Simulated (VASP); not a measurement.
Set up this calculation in VASP 6.6.1, as the native input.

* Task: single point
* Functional: LDA
* Potentials or basis: VASP PAW LDA potentials, release 64 (Ag)
* Cutoff: 500 eV
* k mesh: 18 × 18 × 18
* Occupations: gaussian, width 0.1 eV
* Spin: no spin polarisation
* Dipole correction: no
* Further INCAR settings: ALGO = Normal; EDIFF = 1e-06; NBANDS = 12

The structure of Ag lies in POSCAR:

```
Ag
1.0
    0.0000000000      2.0011641333      2.0011641333
    2.0011641333      0.0000000000      2.0011641333
    2.0011641333      2.0011641333      0.0000000000
Ag
1
Direct
    0.0000000000      0.0000000000      0.0000000000
```

The input as run:

INCAR

```
ALGO     = Normal         # electronic algorithm
EDIFF    = 1E-6           # SCF threshold, eV
ENCUT    = 500            # plane-wave cutoff, eV
GGA      = CA             # functional
GGA_COMPAT= F            
ISIF     = 2              # what is computed and relaxed
ISMEAR   = 0              # smearing method
LASPH    = T              # aspherical terms in the spheres
LCHARG   = F              # write CHGCAR
LREAL    = F              # projectors in reciprocal space
LWAVE    = F              # write WAVECAR
NBANDS   = 12             # bands
NELM     = 120            # most SCF steps
PREC     = Accurate       # precision mode
SIGMA    = 0.1            # smearing width, eV
```

KPOINTS

```
k-points
0
Gamma
  18 18 18
```

Potentials or basis: VASP PAW LDA potentials, release 64 (Ag).

The run is started by

```sh
$ cat potpaw_LDA.64/Ag/POTCAR > POTCAR
$ mpirun -np 1 vasp_std > vasp.out
```

It gave:

```
Pressure               : 0.1 GPa
Band gap on the k mesh : zero (an odd number of electrons rules out a gap without spin polarisation)
```

Wall time 20 s on 1 thread of Intel(R) Xeon(R) Processor (Emerald Rapids), with other jobs on the host, peak memory 0.15 GiB.
